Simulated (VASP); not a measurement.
# HfO2 (Fm-3m) in VASP: single point with PBE

Aim: the single point of HfO2 with PBE.

All numbers are computed with VASP 6.6.1; they aren't measurements. Logs are shortened: lines on timing, memory, paths and dates and some standing lists are left out, and cuts for length are marked.

## Step 1: The cell of the first run

It takes space group Fm-3m (No. 225, cubic). The conventional cell has a = 5.030 Å, b = 5.030 Å, c = 5.030 Å, α = 90.00°, β = 90.00°, γ = 90.00°. Within 2.9 Å of Hf (site symmetry m-3m) lie 8 O at 2.18 Å. Within 2.9 Å of O (site symmetry -43m) lie 4 Hf at 2.18 Å and 6 O at 2.51 to 2.52 Å.

## Step 2: Single point, PBE

The input, INCAR:

```
SYSTEM = HfO2
  PREC = Accurate
  ENCUT = 600
  EDIFF = 1E-6
  ISMEAR = 0
  SIGMA = 0.02
  LREAL = .FALSE.
  LASPH = .TRUE.
  NELM = 120
  ALGO = Normal
  ISIF = 2
  LWAVE = .FALSE.
  LCHARG = .TRUE.
  GGA = PE
  LELF = .TRUE.
  LVHAR = .TRUE.
  NBANDS = 18
  GGA_COMPAT = .FALSE.
```

The input, KPOINTS:

```
Automatic mesh
0
G
  8 8 8
  0 0 0
```

The input, POSCAR:

```
HfO2
1.0
    0.0000000000      2.5150000000      2.5150000000
    2.5150000000      0.0000000000      2.5150000000
    2.5150000000      2.5150000000      0.0000000000
Hf O
1 2
Direct
    0.0000000000      0.0000000000      0.0000000000
    0.2500000000      0.2500000000      0.2500000000
    0.7500000000      0.7500000000      0.7500000000
```

Potentials or basis: VASP PAW PBE potentials, release 64 (Hf_pv, O).

Command:

```
> cat potpaw_PBE.64/Hf_pv/POTCAR potpaw_PBE.64/O/POTCAR > POTCAR
> mpirun -np 1 vasp_std > vasp.out
```

OUTCAR:

```text
SYSTEM = HfO2
   PREC = Accurate
   ENCUT = 600
   EDIFF = 1E-6
   ISMEAR = 0
   LREAL = .FALSE.
   LASPH = .TRUE.
   NELM = 120
   ISIF = 2
   GGA = PE

 ion  position               nearest neighbor table
   1  0.000  0.000  0.000-   3 2.18   3 2.18   3 2.18   2 2.18   3 2.18   2 2.18   2 2.18   2 2.18

   2  0.250  0.250  0.250-   1 2.18   1 2.18   1 2.18   1 2.18
   3  0.750  0.750  0.750-   1 2.18   1 2.18   1 2.18   1 2.18

  LATTYP: Found a face centered cubic cell.
 ALAT       =     5.0300000000

  Lattice vectors:

 A1 = (   0.0000000000,   2.5150000000,   2.5150000000)
 A2 = (   2.5150000000,   0.0000000000,   2.5150000000)
 A3 = (   2.5150000000,   2.5150000000,   0.0000000000)

Analysis of symmetry for initial positions (statically):
=====================================================================
 Subroutine PRICEL returns:
 Original cell was already a primitive cell.

 Routine SETGRP: Setting up the symmetry group for a
 face centered cubic supercell.

 Subroutine GETGRP returns: Found 48 space group operations
 (whereof 48 operations were pure point group operations)
 out of a pool of 48 trial point group operations.

The static configuration has the point symmetry O_h .

Analysis of symmetry for dynamics (positions and initial velocities):
=====================================================================
 Subroutine PRICEL returns:
 Original cell was already a primitive cell.

 Routine SETGRP: Setting up the symmetry group for a
 face centered cubic supercell.

 Subroutine GETGRP returns: Found 48 space group operations
 (whereof 48 operations were pure point group operations)
 out of a pool of 48 trial point group operations.

The dynamic configuration has the point symmetry O_h .

 Subroutine INISYM returns: Found 48 space group operations
 (whereof 48 operations are pure point group operations),
 and found     1 'primitive' translations

----------------------------------------------------------------------------------------

                                     Primitive cell

  volume of cell :      31.8159

  direct lattice vectors                    reciprocal lattice vectors
     0.000000000  2.515000000  2.515000000    -0.198807157  0.198807157  0.198807157
     2.515000000  0.000000000  2.515000000     0.198807157 -0.198807157  0.198807157
     2.515000000  2.515000000  0.000000000     0.198807157  0.198807157 -0.198807157

  length of vectors
     3.556747109  3.556747109  3.556747109     0.344344097  0.344344097  0.344344097

  position of ions in fractional coordinates (direct lattice)
     0.000000000  0.000000000  0.000000000
     0.250000000  0.250000000  0.250000000
     0.750000000  0.750000000  0.750000000

  ion indices of the primitive-cell ions
   primitive index   ion index
                 1           1
                 2           2
                 3           3

----------------------------------------------------------------------------------------

 KPOINTS: Automatic mesh

Automatic generation of k-mesh.
 Grid dimensions read from file:
 generate k-points for:    8    8    8

 Generating k-lattice:

  Cartesian coordinates                     Fractional coordinates (reciprocal lattice)
    -0.024850895  0.024850895  0.024850895     0.125000000  0.000000000  0.000000000
     0.024850895 -0.024850895  0.024850895     0.000000000  0.125000000  0.000000000
     0.024850895  0.024850895 -0.024850895     0.000000000  0.000000000  0.125000000

  Length of vectors
     0.043043012  0.043043012  0.043043012

  Shift w.r.t. Gamma in fractional coordinates (k-lattice)
     0.000000000  0.000000000  0.000000000

 Subroutine IBZKPT returns following result:
 ===========================================

 Found     29 irreducible k-points:

 Following reciprocal coordinates:
            Coordinates               Weight
  0.000000  0.000000  0.000000      1.000000
  0.125000  0.000000  0.000000      8.000000
  0.250000  0.000000  0.000000      8.000000
  0.375000  0.000000  0.000000      8.000000
  0.500000  0.000000  0.000000      4.000000
  0.125000  0.125000  0.000000      6.000000
[... 16 lines left out ...]
  0.500000  0.250000  0.125000     48.000000
 -0.375000  0.250000  0.125000     24.000000
 [... further k-points ...]
   k-points           NKPTS =     29   k-points in BZ     NKDIM =     29   number of bands    NBANDS=     18
   number of dos      NEDOS =    301   number of ions     NIONS =      3
   total plane-waves  NPLWV =  21952
   dimension x,y,z NGX =    28 NGY =   28 NGZ =   28
   dimension x,y,z NGXF=    56 NGYF=   56 NGZF=   56
   ions per type =               1   2
   NGX,Y,Z   is equivalent  to a cutoff of  13.09, 13.09, 13.09 a.u.
   NGXF,Y,Z  is equivalent  to a cutoff of  26.17, 26.17, 26.17 a.u.
 SYSTEM =  HfO2
   PREC   = accura    normal or accurate (medium, high low for compatibility)
   ISTART =      0    job   : 0-new  1-cont  2-samecut
   ICHARG =      2    charge: 1-file 2-atom 10-const
   ISPIN  =      1    spin polarized calculation?
   LNONCOLLINEAR =      F non collinear calculations
   LSORBIT =      F    spin-orbit coupling
   LASPH  =      T    aspherical Exc in radial PAW
   ENCUT  =  600.0 eV  44.10 Ry    6.64 a.u.   7.10  7.10  7.10*2*pi/ulx,y,z
   NELM   =    120;   NELMIN=  2; NELMDL= -5     # of ELM steps
   EDIFF  = 0.1E-05   stopping-criterion for ELM
   LREAL  =      F    real-space projection
[... 7 lines left out ...]
   TEBEG  =    0.0;   TEEND  =   0.0 temperature during run
   PSTRESS=    0.0 pullay stress
   NELECT =      22.0000    total number of electrons
   NUPDOWN=      -1.0000    fix difference up-down
   EMIN   =  10.00;   EMAX   =-10.00  energy-range for DOS
   EFERMI =   0.00;   METHOD = LEGACY
   ISMEAR =     0;   SIGMA  =   0.02  broadening in eV -4-tet -1-fermi 0-gaus
   EFERMI_NEDOS =   21; number of points for ismear=-14 and -15
   IALGO  =     38    algorithm
   IMIX   =      4    mixing-type and parameters
     AMIX     =   0.40;   BMIX     =  1.00
     AMIX_MAG =   1.60;   BMIX_MAG =  1.00
  volume/ion in A,a.u.               =      10.61        71.57
  Fermi-wavevector in a.u.,A,eV,Ry     =   1.447664  2.735688 28.514147  2.095731
  Thomas-Fermi vector in A             =   2.565593
   LORBIT       =      0    0 simple, 1 ext, 2 COOP (PROOUT), +10 PAW based schemes
   GGA     = PE    functional components
   LHFCALC =     F    Hartree Fock is set to
   AEXX    =    0.0000 exact exchange contribution
   IVDW    =     0    specifies the selected vdW correction
   LEPSILON=     F    determine dielectric tensor
   LRPA    =     F    only Hartree local field effects (RPA)
 non-spin polarized calculation
 Gauss-broadening in eV      SIGMA  =   0.02
  energy-cutoff  :      600.00
  volume of cell :       31.82
 maximum number of plane-waves:      1072
   NGX = 15   NGY = 15   NGZ = 15

 number of electron      21.9999995 magnetization

 Free energy of the ion-electron system (eV)
  ---------------------------------------------------
  ext. energy  EPLUGINS =         0.00000000
  ---------------------------------------------------
  free energy    TOTEN  =       -30.23612301 eV

  energy without entropy =      -30.23612301  energy(sigma->0) =      -30.23612301

 E-fermi :   4.6455     XC(G=0): -11.9661

 val. band max:        4.4824053534   @ k =   0.5000   0.5000   0.0000
 cond. band min:       8.3498018983   @ k =   0.5000   0.5000   0.0000
 fundamental gap:      3.8673965449
 Fermi energy:         4.6454879508

 k-point     1 :       0.0000    0.0000    0.0000
  band No.  band energies     occupation
      1     -25.0941      2.00000
      2     -25.0941      2.00000
      3     -25.0941      2.00000
      4     -14.3986      2.00000
      5     -11.2463      2.00000
      6      -1.0077      2.00000
[... 10 lines left out ...]
     17      15.2083      0.00000
     18      18.1360      0.00000

 k-point     2 :       0.1250    0.0000    0.0000
  band No.  band energies     occupation
      1     -25.1700      2.00000
      2     -25.1022      2.00000
      3     -25.1022      2.00000
      4     -14.1776      2.00000
      5     -11.4259      2.00000
      6      -0.8525      2.00000
[... 10 lines left out ...]
     17      14.9288      0.00000
     18      18.0941      0.00000

 k-point     3 :       0.2500    0.0000    0.0000
  band No.  band energies     occupation
      1     -25.3455      2.00000
      2     -25.1218      2.00000
      3     -25.1218      2.00000
      4     -13.6594      2.00000
      5     -11.7810      2.00000
      6      -0.4701      2.00000
[... 10 lines left out ...]
     17      14.4309      0.00000
     18      17.4024      0.00000

 k-point     4 :       0.3750    0.0000    0.0000
  band No.  band energies     occupation
      1     -25.5110      2.00000
      2     -25.1413      2.00000
      3     -25.1413      2.00000
      4     -13.2328      2.00000
      5     -11.9615      2.00000
      6      -0.0925      2.00000
[... 10 lines left out ...]
     17      14.2081      0.00000
     18      16.9955      0.00000

 k-point     5 :       0.5000    0.0000    0.0000
  band No.  band energies     occupation
      1     -25.5770      2.00000
      2     -25.1493      2.00000
      3     -25.1493      2.00000
      4     -13.1305      2.00000
      5     -11.9376      2.00000
      6       0.0523      2.00000
[... 10 lines left out ...]
     17      14.1234      0.00000
     18      17.3863      0.00000

 k-point     6 :       0.1250    0.1250    0.0000
  band No.  band energies     occupation
      1     -25.1765      2.00000
      2     -25.1143      2.00000
      3     -25.1143      2.00000
      4     -14.0995      2.00000
      5     -11.4870      2.00000
      6      -0.8288      2.00000
[... 307 lines left out ...]
 k-point    21 :       0.5000    0.5000    0.0000
  band No.  band energies     occupation
      1     -25.6052      2.00000
      2     -25.2308      2.00000
      3     -25.2308      2.00000
      4     -12.5994      2.00000
      5     -12.1024      2.00000
      6      -2.1398      2.00000
[... 10 lines left out ...]
     17      18.0164      0.00000
     18      18.0743      0.00000

 k-point    22 :       0.3750    0.2500    0.1250
  band No.  band energies     occupation
      1     -25.3987      2.00000
      2     -25.2016      2.00000
      3     -25.1469      2.00000
      4     -13.2095      2.00000
      5     -12.0514      2.00000
      6      -0.4580      2.00000
[... 10 lines left out ...]
     17      14.5928      0.00000
     18      17.9396      0.00000

 k-point    23 :       0.5000    0.2500    0.1250
  band No.  band energies     occupation
      1     -25.4795      2.00000
      2     -25.2637      2.00000
      3     -25.1691      2.00000
      4     -12.8168      2.00000
      5     -12.1932      2.00000
      6      -0.4594      2.00000
[... 10 lines left out ...]
     17      15.4679      0.00000
     18      17.8443      0.00000

 k-point    24 :      -0.3750    0.2500    0.1250
  band No.  band energies     occupation
      1     -25.5110      2.00000
      2     -25.2886      2.00000
      3     -25.1801      2.00000
      4     -12.7434      2.00000
      5     -12.1443      2.00000
      6      -0.4613      2.00000
[... 10 lines left out ...]
     17      15.6272      0.00000
     18      17.8652      0.00000

 [... further k-points ...]
[... 5 lines left out ...]
  --------------------------------------------------------------------------------------
  -------------------------------------------------------------------------------------
  Total        1.2816107      1.2816107      1.2816107     -0.0000000      0.0000000      0.0000000
  in kB       64.5390781     64.5390781     64.5390781     -0.0000000      0.0000000      0.0000000
  external PRESSURE =      64.5390781 kB  Pullay stress =       0.0000000 kB

 VOLUME and BASIS-vectors are now :
 -----------------------------------------------------------------------------
  energy-cutoff  :      600.00
  volume of cell :       31.82
      direct lattice vectors                 reciprocal lattice vectors
     0.000000000  2.515000000  2.515000000    -0.198807157  0.198807157  0.198807157
     2.515000000  0.000000000  2.515000000     0.198807157 -0.198807157  0.198807157
     2.515000000  2.515000000  0.000000000     0.198807157  0.198807157 -0.198807157

 POSITION                                       TOTAL-FORCE (eV/Angst)
 -----------------------------------------------------------------------------------
      0.00000      0.00000      0.00000         0.000000     -0.000000      0.000000
      1.25750      1.25750      1.25750        -0.000000      0.000000     -0.000000
      3.77250      3.77250      3.77250         0.000000     -0.000000      0.000000
 -----------------------------------------------------------------------------------
    total drift:                                0.000000      0.000000      0.000000

  FREE ENERGIE OF THE ION-ELECTRON SYSTEM (eV)
  ---------------------------------------------------
  free  energy   TOTEN  =       -30.2361230116 eV

  energy  without entropy=      -30.2361230116  energy(sigma->0) =      -30.23612301
```

Wall time 22 s (1 thread of Intel Xeon 8481C, shared host); peak memory 0.17 GiB.

Results:

| Property | Result |
| --- | --- |
| Free energy | -30.2361 eV |
| Pressure | 6.5 GPa |
| Band gap on the k mesh | 3.87 eV |

Caveat: the cell stands under pressure; spin-orbit coupling is left out, which moves the levels of the heavy elements.
